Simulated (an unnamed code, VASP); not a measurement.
**AlGaAs2: VASP beside the unnamed code**

```xyz
4
Lattice="4.0141 0.0000 0.0000 0.0000 4.0141 0.0000 0.0000 0.0000 5.6727" Properties=species:S:1:pos:R:3 pbc="T T T"
Al    2.0070    2.0070    2.8363
Ga    0.0000    0.0000    0.0000
As    2.0070    0.0000    4.2503
As    0.0000    2.0070    1.4224
```

Alike in both runs: functional r2SCAN; k mesh 6 × 6 × 4; occupations gaussian, width 0.1 eV; no spin polarisation.

The unnamed code relaxed the structure, and its values are those at the end. VASP's run is a single point on that final structure, the one shown.

|  | VASP | unnamed code |
| --- | --- | --- |
| version | VASP 6.6.1 | unnamed code |
| potentials or method | VASP PAW PBE potentials, release 64 (Al, Ga_d, As) | scalar-relativistic, plane waves, PAW |
| plane-wave cutoff (eV) | 550 | 500 |
| valence electrons in the cell | 26 | 46 |

The unnamed code gave:

* gap on the k mesh at the Fermi level (eV): 1.46
* least direct gap on the mesh (eV): 1.54
* pressure (GPa): -0.1
* rms of the force components (eV/Å): 0.003

Q: Estimate VASP's values.

A: gap on the k mesh at the Fermi level (eV): 1.45; least direct gap on the mesh (eV): 1.53; pressure (GPa): -0.1; rms of the force components (eV/Å): 0.004.

VASP's potentials were made for PBE, not for r2SCAN. The functional is the same, so the differences come from potentials, cutoffs and numerics. VASP's potentials hold 26 valence electrons a cell and the unnamed code's 46, so a difference there can come from the potentials and not from the codes.

Run times:

- unnamed code: 89 s of wall time on 1 thread of an Arm Neoverse V2, started by `dft run input.yaml --threads 1 --pin off --max-ram 2560MiB --backend cpu --events-out ev --progress --plain --runs-dir out`.

Each time is that of a single run on a host shared with other jobs, which can slow it. The unnamed code's time covers its whole relaxation, of 6 steps. The unnamed code was a development build. These times show the scale of the cost.
